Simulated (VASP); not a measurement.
The system is Te2Mo.

```
Te Mo
1.0
     0.00000    3.57195    3.57195
     3.57195    0.00000    3.57195
     3.57195    3.57195    0.00000
Te Mo
2 1
Direct
  0.25000 0.25000 0.25000
  0.75000 0.75000 0.75000
  0.00000 0.00000 0.00000
```

```yaml
Program: VASP 6.6.1
Task: relaxation of cell and atoms
Functional: PBE
Potentials_or_basis: VASP PAW PBE potentials, release 64 (Te, Mo_sv)
Cutoff: 500 eV
k_mesh: 4 × 4 × 4
Occupations: gaussian, width 0.1 eV
Spin: no spin polarisation
```

At the start: pressure -11.4 GPa; volume 30.38 Å³/atom.

Task: How do energy, volume and symmetry change on relaxing?

Result: Over 3 steps the energy falls by 243.0 meV/atom and the volume is 24.83 Å³/atom (-18.3 %); space group Fm-3m (No. 225, to 0.05 Å).

Step by step:
| step | energy change (eV) | largest force (eV/Å) | pressure (GPa) | volume (Å³) |
| --- | --- | --- | --- | --- |
| 1 | 0.0000 | 0.0000 | -11.43 | 91.15 |
| 2 | -0.3633 | 0.0000 | 14.77 | 65.45 |
| 3 | -0.7291 | 0.0000 | -0.19 | 74.48 |

Final structure:
```
Te Mo
1.0
     0.00000    3.33947    3.33947
     3.33947    0.00000    3.33947
     3.33947    3.33947    0.00000
Te Mo
2 1
Direct
  0.25000 0.25000 0.25000
  0.75000 0.75000 0.75000
  0.00000 0.00000 0.00000
```

Caveat: the k points lie up to 0.41 Å⁻¹ apart in the final cell; the volume moved by over 15 % at a fixed basis, so the end points are rough.

Time and hardware: the PBE cell relaxation behind this (3 atoms in its input) took 63 s on one MPI rank of Intel Xeon Platinum 8488C (Sapphire Rapids). Command: `mpirun -np 1 vasp_std > vasp.out`. The host was shared, so the time is rough.
